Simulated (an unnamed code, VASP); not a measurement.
One calculation of AlRu, two programs

INCAR

```
ALGO = Fast
EDIFF = 1E-6
ENCUT = 520
GGA = PS
ISIF = 2
ISMEAR = 0
LASPH = True
LCHARG = True
LELF = True
LREAL = False
LVHAR = True
LWAVE = False
NBANDS = 16
NELM = 80
PREC = Accurate
SIGMA = 0.15
```

Contents of KPOINTS:

```
k-points
0
Gamma
  16 16 16
```

The input POSCAR:

```
AlRu
1.0
    2.9916000000      0.0000000000      0.0000000000
    0.0000000000      2.9916000000      0.0000000000
    0.0000000000      0.0000000000      3.0663900000
Al Ru
1 1
Direct
    0.0000000000      0.0000000000      0.0000000000
    0.5000000000      0.5000000000      0.5000000000
```

Input for the unnamed code:

```yaml
crystal:
  lattice:
    - [2.9916, 0.0, 0.0]
    - [0.0, 2.9916, 0.0]
    - [0.0, 0.0, 3.06639]
  atoms:
    - { symbol: Al, position: [0.0, 0.0, 0.0] }
    - { symbol: Ru, position: [0.5, 0.5, 0.5] }
basis:
  ecutwfc: 420
kpoints:
  mp_grid: { grid: [16, 16, 16] }
hamiltonian:
  xc: pbesol
scf:
  occupations: { method: gaussian, width: 0.15 }
output:
  forces: true
  stress: true
  eigenvalues: true
```

Change from the starting cell: strain +0.000 along x and y, +0.025 along z, atoms carried along.

Alike in both runs: task single point; functional PBEsol; k mesh 16 × 16 × 16; occupations gaussian, width 0.15 eV; no spin polarisation.

|  | VASP | unnamed code |
| --- | --- | --- |
| version | VASP 6.6.1 | unnamed code |
| potentials or method | VASP PAW PBE potentials, release 64 (Al, Ru_pv) | scalar-relativistic, plane waves, PAW |
| plane-wave cutoff (eV) | 520 | 420 |
| valence electrons in the cell | 17 | 19 |

The unnamed code gave:

* gap on the k mesh at the Fermi level (eV): none
* pressure (GPa): -8.0
* traceless stress, the component that is largest in VASP (GPa): -2.53

Task: Estimate VASP's values.

Result: gap on the k mesh at the Fermi level (eV): none; pressure (GPa): -8.0; traceless stress, the component that is largest in VASP (GPa): -2.55.

VASP's potentials were made for PBE, not for PBEsol. A gap of «none» marks a metal or a gap that the smearing closes. VASP's potentials hold 17 valence electrons a cell and the unnamed code's 19, so a difference there can come from the potentials and not from the codes.

How long it took:

|  | unnamed code | VASP |
| --- | --- | --- |
| wall time | 6.1 s | not given |
| run on | 1 thread | 1 core |
| processor | Intel Xeon at 2.7 GHz | Intel Xeon 6975P-C (Granite Rapids) |
| launch command | `dft run input.yaml --threads 1 --pin off --max-ram 2560MiB --backend cpu --events-out ev --progress --plain --runs-dir out` | `mpirun -np 1 vasp_std > vasp.out` |

Each time is that of a single run on a shared host, so it is rough. A time includes anything else that the run computed. The unnamed code was a development build. These times show the scale of the cost.
